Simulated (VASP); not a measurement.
# Au (Pm-3m) in VASP: further runs

Au is run at these levels: LDA+U, LDA; tasks: single point, relaxation of cell and atoms.

Everything below comes from runs of VASP 6.6.1. Logs are shortened: lines on timing, memory, paths and dates and some standing lists are left out, and cuts for length are marked.

## Step 1: The cell of the first run

The structure is cubic, space group Pm-3m (No. 221). Conventional cell: a = 2.250 Å, b = 2.250 Å, c = 2.250 Å, α = 90.00°, β = 90.00°, γ = 90.00°. Within 3.0 Å of Au (site symmetry m-3m) lie 6 Au at 2.25 Å.

This isn't the form of Au at room conditions, which is fcc.

## Step 2: Single point, LDA+U

The input, INCAR:

```
SYSTEM = Au
PREC     = Accurate       ! precision mode
ENCUT    = 500            ! plane-wave cutoff, eV
EDIFF    = 1E-6           ! SCF threshold, eV
ISMEAR   = -1             ! smearing method
SIGMA    = 0.05           ! smearing width, eV
LREAL    = .False.        ! projectors in reciprocal space
LASPH    = .True.         ! aspherical terms in the spheres
NELM     = 200            ! most SCF steps
ALGO     = Normal         ! electronic algorithm
ISIF     = 2              ! what is computed and relaxed
LWAVE    = .False.        ! write WAVECAR
LCHARG   = .False.        ! write CHGCAR
LMAXMIX  = 4              ! l up to which the mixer works
LDAU     = .True.         ! DFT+U
LDAUTYPE = 2            
LDAUL    = 2              ! shell
LDAUU    = 5              ! U, eV
LDAUJ    = 0            
LDAUPRINT= 1            
NBANDS   = 12             ! bands
GGA_COMPAT= .False.
```

The input, KPOINTS:

```
Automatic mesh
0
Gamma
  14 14 14
  0 0 0
```

The input, POSCAR:

```
Au
1.0
    2.2497704474      0.0000000000      0.0000000000
    0.0000000000      2.2497704474      0.0000000000
    0.0000000000      0.0000000000      2.2497704474
Au
1
Direct
    0.0000000000      0.0000000000      0.0000000000
```

Potentials or basis: VASP PAW LDA potentials, release 64 (Au).

Command:

```
> cat potpaw_LDA.64/Au/POTCAR > POTCAR
> mpirun -np 1 vasp_std > vasp.out
```

OUTCAR:

```text
SYSTEM = Au
   PREC = Accurate
   ENCUT = 500
   EDIFF = 1E-6
   ISMEAR = -1
   LREAL = .False.
   LASPH = .True.
   NELM = 200
   ISIF = 2

 ion  position               nearest neighbor table
   1  0.000  0.000  0.000-

  LATTYP: Found a simple cubic cell.
 ALAT       =     2.2497704474

  Lattice vectors:

 A1 = (   2.2497704474,   0.0000000000,   0.0000000000)
 A2 = (   0.0000000000,   2.2497704474,   0.0000000000)
 A3 = (   0.0000000000,   0.0000000000,   2.2497704474)

Analysis of symmetry for initial positions (statically):
=====================================================================
 Subroutine PRICEL returns:
 Original cell was already a primitive cell.

 Routine SETGRP: Setting up the symmetry group for a
 simple cubic supercell.

 Subroutine GETGRP returns: Found 48 space group operations
 (whereof 48 operations were pure point group operations)
 out of a pool of 48 trial point group operations.

The static configuration has the point symmetry O_h .

Analysis of symmetry for dynamics (positions and initial velocities):
=====================================================================
 Subroutine PRICEL returns:
 Original cell was already a primitive cell.

 Routine SETGRP: Setting up the symmetry group for a
 simple cubic supercell.

 Subroutine GETGRP returns: Found 48 space group operations
 (whereof 48 operations were pure point group operations)
 out of a pool of 48 trial point group operations.

The dynamic configuration has the point symmetry O_h .

 Subroutine INISYM returns: Found 48 space group operations
 (whereof 48 operations are pure point group operations),
 and found     1 'primitive' translations

----------------------------------------------------------------------------------------

                                     Primitive cell

  volume of cell :      11.3871

  direct lattice vectors                    reciprocal lattice vectors
     2.249770447  0.000000000  0.000000000     0.444489793  0.000000000  0.000000000
     0.000000000  2.249770447  0.000000000     0.000000000  0.444489793  0.000000000
     0.000000000  0.000000000  2.249770447     0.000000000  0.000000000  0.444489793

  length of vectors
     2.249770447  2.249770447  2.249770447     0.444489793  0.444489793  0.444489793

  position of ions in fractional coordinates (direct lattice)
     0.000000000  0.000000000  0.000000000

  ion indices of the primitive-cell ions
   primitive index   ion index
                 1           1

----------------------------------------------------------------------------------------

 KPOINTS: Automatic mesh

Automatic generation of k-mesh.
 Grid dimensions read from file:
 generate k-points for:   14   14   14

 Generating k-lattice:

  Cartesian coordinates                     Fractional coordinates (reciprocal lattice)
     0.031749271  0.000000000  0.000000000     0.071428571  0.000000000  0.000000000
     0.000000000  0.031749271  0.000000000     0.000000000  0.071428571  0.000000000
     0.000000000  0.000000000  0.031749271     0.000000000  0.000000000  0.071428571

  Length of vectors
     0.031749271  0.031749271  0.031749271

  Shift w.r.t. Gamma in fractional coordinates (k-lattice)
     0.000000000  0.000000000  0.000000000

 Subroutine IBZKPT returns following result:
 ===========================================

 Found    120 irreducible k-points:

 Following reciprocal coordinates:
[... 36 lines left out ...]
   ISTART =      0    job   : 0-new  1-cont  2-samecut
   ICHARG =      2    charge: 1-file 2-atom 10-const
   ISPIN  =      1    spin polarized calculation?
   LNONCOLLINEAR =      F non collinear calculations
   LSORBIT =      F    spin-orbit coupling
   LASPH  =      T    aspherical Exc in radial PAW
   ENCUT  =  500.0 eV  36.75 Ry    6.06 a.u.   4.10  4.10  4.10*2*pi/ulx,y,z
   NELM   =    200;   NELMIN=  2; NELMDL= -5     # of ELM steps
   EDIFF  = 0.1E-05   stopping-criterion for ELM
   LREAL  =      F    real-space projection
   EDIFFG = 0.1E-04   stopping-criterion for IOM
   NSW    =      0    number of steps for IOM
   IBRION =     -1    ionic relax: 0-MD 1-quasi-New 2-CG
   NFREE  =      0    steps in history (QN), initial steepest desc. (CG)
   ISIF   =      2    stress and relaxation
   ISYM   =      2    0-nonsym 1-usesym 2-fastsym
   POTIM  = 0.5000    time-step for ionic-motion
   TEBEG  =    0.0;   TEEND  =   0.0 temperature during run
   PSTRESS=    0.0 pullay stress
   NELECT =      11.0000    total number of electrons
   NUPDOWN=      -1.0000    fix difference up-down
   EMIN   =  10.00;   EMAX   =-10.00  energy-range for DOS
   EFERMI =   0.00;   METHOD = LEGACY
   ISMEAR =    -1;   SIGMA  =   0.05  broadening in eV -4-tet -1-fermi 0-gaus
   EFERMI_NEDOS =   21; number of points for ismear=-14 and -15
   IALGO  =     38    algorithm
   IMIX   =      4    mixing-type and parameters
     AMIX     =   0.40;   BMIX     =  1.00
     AMIX_MAG =   1.60;   BMIX_MAG =  1.00
  volume/ion in A,a.u.               =      11.39        76.84
  Fermi-wavevector in a.u.,A,eV,Ry     =   1.618332  3.058203 35.633620  2.618997
  Thomas-Fermi vector in A             =   2.712612
   LORBIT       =      0    0 simple, 1 ext, 2 COOP (PROOUT), +10 PAW based schemes
 LDA+U is selected, type is set to LDAUTYPE =  2
   angular momentum for each species LDAUL =     2
   U (eV)           for each species LDAUU =   5.0
   J (eV)           for each species LDAUJ =   0.0
   GGA     = CA    functional components
   LHFCALC =     F    Hartree Fock is set to
   AEXX    =    0.0000 exact exchange contribution
   IVDW    =     0    specifies the selected vdW correction
   LEPSILON=     F    determine dielectric tensor
   LRPA    =     F    only Hartree local field effects (RPA)
 non-spin polarized calculation
  energy-cutoff  :      500.00
  volume of cell :       11.39
 maximum number of plane-waves:       304
   NGX =  9   NGY =  9   NGZ =  9

atom =   1  type =  1  l = 2

 onsite density matrix

spin component  1

  0.9584  0.0000 -0.0000 -0.0000 -0.0000
  0.0000  0.9584  0.0000  0.0000 -0.0000
 -0.0000  0.0000  0.9287 -0.0000 -0.0000
 -0.0000  0.0000 -0.0000  0.9584  0.0000
 -0.0000 -0.0000 -0.0000  0.0000  0.9287

spin component  2

  0.9584  0.0000 -0.0000 -0.0000 -0.0000
  0.0000  0.9584  0.0000  0.0000 -0.0000
 -0.0000  0.0000  0.9287 -0.0000 -0.0000
 -0.0000  0.0000 -0.0000  0.9584  0.0000
 -0.0000 -0.0000 -0.0000  0.0000  0.9287

 occupancies and eigenvectors

  o =  0.9287  v =  0.0000 -0.0000 -0.9999 -0.0000 -0.0155  0.0000  0.0000  0.0000  0.0000  0.0000      0.0000  0.0000  0.0000  0.0000  0.0000  0.0000  0.0000  0.0000  0.0000  0.0000
  o =  0.9287  v =  0.0000  0.0000  0.0000  0.0000  0.0000  0.0000 -0.0000 -0.9999 -0.0000 -0.0155      0.0000  0.0000  0.0000  0.0000  0.0000  0.0000  0.0000  0.0000  0.0000  0.0000
  o =  0.9287  v =  0.0000  0.0000 -0.0155 -0.0000  0.9999  0.0000  0.0000  0.0000  0.0000  0.0000      0.0000  0.0000  0.0000  0.0000  0.0000  0.0000  0.0000  0.0000  0.0000  0.0000
  o =  0.9287  v =  0.0000  0.0000  0.0000  0.0000  0.0000  0.0000  0.0000 -0.0155 -0.0000  0.9999      0.0000  0.0000  0.0000  0.0000  0.0000  0.0000  0.0000  0.0000  0.0000  0.0000
  o =  0.9584  v =  1.0000  0.0000  0.0000  0.0000  0.0000  0.0000  0.0000  0.0000  0.0000  0.0000      0.0000  0.0000  0.0000  0.0000  0.0000  0.0000  0.0000  0.0000  0.0000  0.0000
  o =  0.9584  v =  0.0000  0.0000  0.0000  0.0000  0.0000  1.0000  0.0000  0.0000  0.0000  0.0000      0.0000  0.0000  0.0000  0.0000  0.0000  0.0000  0.0000  0.0000  0.0000  0.0000
  o =  0.9584  v =  0.0000  0.0000  0.0000  0.0000  0.0000  0.0000  0.9996 -0.0000  0.0285 -0.0000      0.0000  0.0000  0.0000  0.0000  0.0000  0.0000  0.0000  0.0000  0.0000  0.0000
  o =  0.9584  v =  0.0000  0.9996 -0.0000  0.0285 -0.0000  0.0000  0.0000  0.0000  0.0000  0.0000      0.0000  0.0000  0.0000  0.0000  0.0000  0.0000  0.0000  0.0000  0.0000  0.0000
  o =  0.9584  v =  0.0000 -0.0285 -0.0000  0.9996  0.0000  0.0000  0.0000  0.0000  0.0000  0.0000      0.0000  0.0000  0.0000  0.0000  0.0000  0.0000  0.0000  0.0000  0.0000  0.0000
  o =  0.9584  v =  0.0000  0.0000  0.0000  0.0000  0.0000  0.0000 -0.0285 -0.0000  0.9996  0.0000      0.0000  0.0000  0.0000  0.0000  0.0000  0.0000  0.0000  0.0000  0.0000  0.0000

 number of electron      11.0000007 magnetization

 Free energy of the ion-electron system (eV)
  ---------------------------------------------------
  ext. energy  EPLUGINS =         0.00000000
  ---------------------------------------------------
  free energy    TOTEN  =         1.72870491 eV

  energy without entropy =        1.73082299  energy(sigma->0) =        1.72976395

 E-fermi :  16.7687     XC(G=0): -15.2465

 val. band max:       16.7681490398   @ k =   0.5000   0.4286   0.2857
 cond. band min:      16.8906055971   @ k =   0.5000   0.4286   0.3571
 fundamental gap:      0.1224565573
 Fermi energy:        16.7686986573

 k-point     1 :       0.0000    0.0000    0.0000
  band No.  band energies     occupation
      1       2.9721      2.00000
      2       2.9721      2.00000
      3       3.0957      2.00000
      4      14.1617      2.00000
      5      14.1617      2.00000
      6      14.1617      2.00000
      7      34.2149      0.00000
      8      34.2149      0.00000
      9      34.2149      0.00000
     10      42.8369      0.00000
     11      44.2353      0.00000
     12      44.2353      0.00000
[... 331 lines left out ...]
 k-point    24 :       0.3571    0.2143    0.0000
  band No.  band energies     occupation
      1       4.6597      2.00000
      2       6.3576      2.00000
      3       8.3653      2.00000
      4      10.8661      2.00000
      5      12.7928      2.00000
      6      13.7359      2.00000
      7      25.3301      0.00000
      8      32.7207      0.00000
      9      36.1609      0.00000
     10      42.7314      0.00000
     11      43.2822      0.00000
     12      49.2083      0.00000

 [... further k-points ...]

------------------------ aborting loop because EDIFF is reached ----------------------------------------

  FORCE on cell =-STRESS in cart. coord.  units (eV):
  Direction    XX          YY          ZZ          XY          YZ          ZX
  --------------------------------------------------------------------------------------
  -------------------------------------------------------------------------------------
  Total       18.4473169     18.4473169     18.4473169     -0.0000000     -0.0000000      0.0000000
  in kB     2595.5486197   2595.5486197   2595.5486197     -0.0000000     -0.0000000      0.0000000
  external PRESSURE =    2595.5486197 kB  Pullay stress =       0.0000000 kB

 VOLUME and BASIS-vectors are now :
 -----------------------------------------------------------------------------
  energy-cutoff  :      500.00
  volume of cell :       11.39
      direct lattice vectors                 reciprocal lattice vectors
     2.249770447  0.000000000  0.000000000     0.444489793  0.000000000  0.000000000
     0.000000000  2.249770447  0.000000000     0.000000000  0.444489793  0.000000000
     0.000000000  0.000000000  2.249770447     0.000000000  0.000000000  0.444489793

 POSITION                                       TOTAL-FORCE (eV/Angst)
 -----------------------------------------------------------------------------------
      0.00000      0.00000      0.00000         0.000000      0.000000      0.000000
 -----------------------------------------------------------------------------------
    total drift:                               -0.000000      0.000000      0.000000

  FREE ENERGIE OF THE ION-ELECTRON SYSTEM (eV)
  ---------------------------------------------------
  free  energy   TOTEN  =         1.7287049059 eV

  energy  without entropy=        1.7308229910  energy(sigma->0) =        1.72976395
```

It took 5 s on 1 thread of Intel Xeon Platinum 8259CL at 2.50GHz (Skylake/Cascade Lake), shared host; peak memory 0.12 GiB.

Results:

* Free energy: 1.7287 eV
* Pressure: 259.6 GPa
* Band gap on the k mesh: zero (an odd number of electrons rules out a gap without spin polarisation)

Eigenvalues of the final occupation matrices:
| site | spin | trace | eigenvalues |
| --- | --- | --- | --- |
| site 1 d | 1 | 4.73 | 0.93 0.93 0.96 0.96 0.96 |
| site 1 d | 2 | 4.73 | 0.93 0.93 0.96 0.96 0.96 |

Caveat: the cell stands under pressure; spin-orbit coupling is left out, which moves the levels of the heavy elements; U without spin polarisation on a metal has little footing; the U is typed as a test and isn't derived for this compound.

## Step 3: Relaxation of cell and atoms, LDA

This run uses another cell than the first one, of 17.88 Å³/atom.

The input, INCAR:

```
ALGO = Normal ; EDIFF = 1E-7
EDIFFG = -0.005 ; ENCUT = 500
GGA_COMPAT = False ; IBRION = 2
ISIF = 3 ; ISMEAR = -1
LASPH = True ; LCHARG = False
LREAL = False ; LWAVE = False
NELM = 120 ; NELMIN = 4
NSW = 60 ; PREC = Accurate
SIGMA = 0.05
```

The input, KPOINTS:

```
k-points
0
Gamma
  14 14 14
```

The input, POSCAR:

```
Au
1.0
    2.6149805808      0.0000000000      0.0000000000
    0.0000000000      2.6149805808      0.0000000000
    0.0000000000      0.0000000000      2.6149805808
Au
1
Direct
    0.0000000000      0.0000000000      0.0000000000
```

Potentials or basis: VASP PAW LDA potentials, release 64 (Au).

Command:

```
> cat potpaw_LDA.64/Au/POTCAR > POTCAR
> mpirun -np 1 vasp_std > vasp.out
```

It took 67 s on 1 thread of Intel Xeon Platinum 8259CL at 2.50GHz (Skylake/Cascade Lake), shared host; peak memory 0.14 GiB.

Results (log left out):

| Item | Value |
| --- | --- |
| Free energy | -4.1684 eV |
| Relaxed volume | 19.05 Å³/atom |
| Relaxed cell | a = 2.671 Å, b = 2.671 Å, c = 2.671 Å, α = 90.00°, β = 90.00°, γ = 90.00° |
| Space group after relaxing (to 0.1 Å) | Pm-3m (No. 221) |
| Energy gained by relaxing | 37.3 meV/atom |
| Ionic steps | 17 |
| Pressure after relaxing | 0.0 GPa |
| Band gap on the k mesh | zero (an odd number of electrons rules out a gap without spin polarisation) |

The path:
| step | energy change (eV) | largest force (eV/Å) | pressure (GPa) | volume (Å³) |
| --- | --- | --- | --- | --- |
| 1 | 0.0000 | 0.0000 | 11.05 | 17.88 |
| 2 | 0.0539 | 0.0000 | -11.75 | 21.27 |
| 3 | -0.0372 | 0.0000 | -0.34 | 19.09 |
| 4 | -0.0373 | 0.0000 | -0.05 | 19.06 |
| 5 | -0.0373 | 0.0000 | 0.13 | 19.03 |
| 6 | -0.0373 | 0.0000 | 0.13 | 19.03 |
| 7 | -0.0373 | 0.0000 | 0.12 | 19.03 |
| 8 | -0.0373 | 0.0000 | 0.12 | 19.03 |
| 9 | -0.0373 | 0.0000 | 0.12 | 19.03 |
| 10 | -0.0373 | 0.0000 | 0.12 | 19.03 |
| 11 | -0.0373 | 0.0000 | 0.12 | 19.03 |
| 12 | -0.0373 | 0.0000 | 0.11 | 19.03 |
| 13 | -0.0373 | 0.0000 | 0.11 | 19.03 |
| 14 | -0.0373 | 0.0000 | 0.10 | 19.03 |
| 15 | -0.0373 | 0.0000 | 0.09 | 19.04 |
| 16 | -0.0373 | 0.0000 | 0.06 | 19.04 |
| 17 | -0.0373 | 0.0000 | 0.01 | 19.05 |

Final structure:
```cif
data_structure
_symmetry_space_group_name_H-M 'P 1'
_symmetry_Int_Tables_number 1
_cell_length_a 2.6706
_cell_length_b 2.6706
_cell_length_c 2.6706
_cell_angle_alpha 90.000
_cell_angle_beta 90.000
_cell_angle_gamma 90.000
_cell_volume 19.05
loop_
_atom_site_label
_atom_site_type_symbol
_atom_site_fract_x
_atom_site_fract_y
_atom_site_fract_z
_atom_site_occupancy
Au1 Au 0.00000 0.00000 0.00000 1
```

Levels at points of the mesh, in eV from the Fermi level:
| k point | band 1 | band 2 | band 3 | band 4 | band 5 | band 6 | band 7 | band 8 | band 9 |
| --- | --- | --- | --- | --- | --- | --- | --- | --- | --- |
| (0.00, 0.00, 0.00) | -8.47 | -6.19 | -6.19 | -1.33 | -1.33 | -1.33 | 14.31 | 14.31 | 14.31 |
| (0.50, 0.00, 0.00) | -6.22 | -5.73 | -3.01 | -3.01 | -1.17 | -0.77 | 2.50 | 16.45 | 18.91 |
| (0.50, 0.50, 0.00) | -6.15 | -5.32 | -2.71 | -2.71 | -0.04 | 3.83 | 3.83 | 7.28 | 12.04 |
| (0.50, 0.50, 0.50) | -5.36 | -5.36 | -5.36 | 0.06 | 0.06 | 8.82 | 8.82 | 8.82 | 10.03 |

Caveat: spin-orbit coupling is left out, which moves the levels of the heavy elements.

The gap in the log of VASP goes by the Fermi energy; the results here count the filled bands.